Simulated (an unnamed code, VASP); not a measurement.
**Two plane-wave programs on TeO4**

```xyz
5
Lattice="4.4183 0.0000 0.0000 -2.2091 3.8263 0.0000 0.0000 0.0000 4.0248" Properties=species:S:1:pos:R:3 pbc="T T T"
Te    0.0000    0.0000    0.0000
O     2.2091    0.0000    2.0124
O    -1.1046    1.9132    2.0124
O     1.1046    1.9132    2.0124
O     0.0000    0.0000    2.0124
```

Alike in both runs: functional PBE; k mesh 5 × 5 × 3; occupations gaussian, width 0.2 eV; no spin polarisation.

The unnamed code relaxed the structure, and its values are those at the end. VASP's run is a single point on that final structure, the one shown.

```csv
,VASP,unnamed code
version,VASP 6.6.1,unnamed code
potentials or method,"VASP PAW PBE potentials, release 64 (Te, O)","scalar-relativistic, plane waves, PAW"
plane-wave cutoff (eV),600,420
valence electrons in the cell,30,40
```

|  | VASP | unnamed code | unnamed code less VASP |
| --- | --- | --- | --- |
| gap on the k mesh at the Fermi level (eV) | none | none | - |
| pressure (GPa) | -0.3 | 0.2 | +0.44 |

A gap of «none» marks a metal or a gap that the smearing closes. The functional is the same, so the differences come from potentials, cutoffs and numerics. VASP's potentials hold 30 valence electrons a cell and the unnamed code's 40, so a difference there can come from the potentials and not from the codes.

The k mesh is coarse, so the values compare programs but aren't converged. Spin-orbit coupling is off throughout.

Run times:

- unnamed code: 23 s of wall time on 1 thread of an AMD EPYC 7R43 (Zen 3), started by `dft run input.yaml --threads 1 --pin off --max-ram 2560MiB --backend cpu --events-out ev --progress --plain --runs-dir out`.

Each run was timed once on a host shared with other jobs, which can slow it. The unnamed code's time covers its whole relaxation, of 17 steps. The unnamed code was a development build.
